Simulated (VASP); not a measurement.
Wanted: the native input for a VASP 6.6.1 run.

- Task: single point
- Functional: PBE
- Potentials or basis: VASP PAW PBE potentials, release 64 (Al, Ga_d, N)
- Cutoff: 520 eV
- k mesh: 6 × 6 × 2
- Occupations: gaussian, width 0.1 eV
- Spin: no spin polarisation
- Dipole correction: no
- Further INCAR settings: ALGO = Normal; EDIFF = 1e-07; NBANDS = 31

The structure of Al3GaN4 lies in POSCAR:

```
Al3GaN4
1.0
    3.3522266300      0.0000000000      0.0000000000
    0.0000000000      3.3522266300      0.0000000000
    0.0000000000      0.0000000000      9.4815287300
Al Ga N
3 1 4
Direct
    0.5000000000      0.5000000000      0.2500000000
    0.0000000000      0.0000000000      0.5000000000
    0.5000000000      0.5000000000      0.7500000000
    0.0000000000      0.0000000000      0.0000000000
    0.5000000000      0.0000000000      0.1250000000
    0.0000000000      0.5000000000      0.3750000000
    0.5000000000      0.0000000000      0.6250000000
    0.0000000000      0.5000000000      0.8750000000
```

These files were run (other wordings do the same):

INCAR

```
  ALGO = Normal
  EDIFF = 1E-7
  ENCUT = 520
  GGA = PE
  ISIF = 2
  ISMEAR = 0
  LASPH = T
  LCHARG = F
  LREAL = F
  LWAVE = F
  NBANDS = 31
  NELM = 80
  PREC = Accurate
  SIGMA = 0.1
```

KPOINTS

```
k-points
0
Gamma
  6 6 2
```

Potentials or basis: VASP PAW PBE potentials, release 64 (Al, Ga_d, N).

Run with:

```bash
$ cat potpaw_PBE.64/Al/POTCAR potpaw_PBE.64/Ga_d/POTCAR potpaw_PBE.64/N/POTCAR > POTCAR
$ mpirun -np 1 vasp_std > vasp.out
```

It gave:

| Property | Result |
| --- | --- |
| Pressure | -24.7 GPa |
| Largest force | 0.906 eV/Å |
| Band gap on the k mesh | 1.78 eV, direct |

Wall time 80 s on 1 thread of Intel Xeon 6975P-C, on a shared host, peak memory 0.25 GiB.
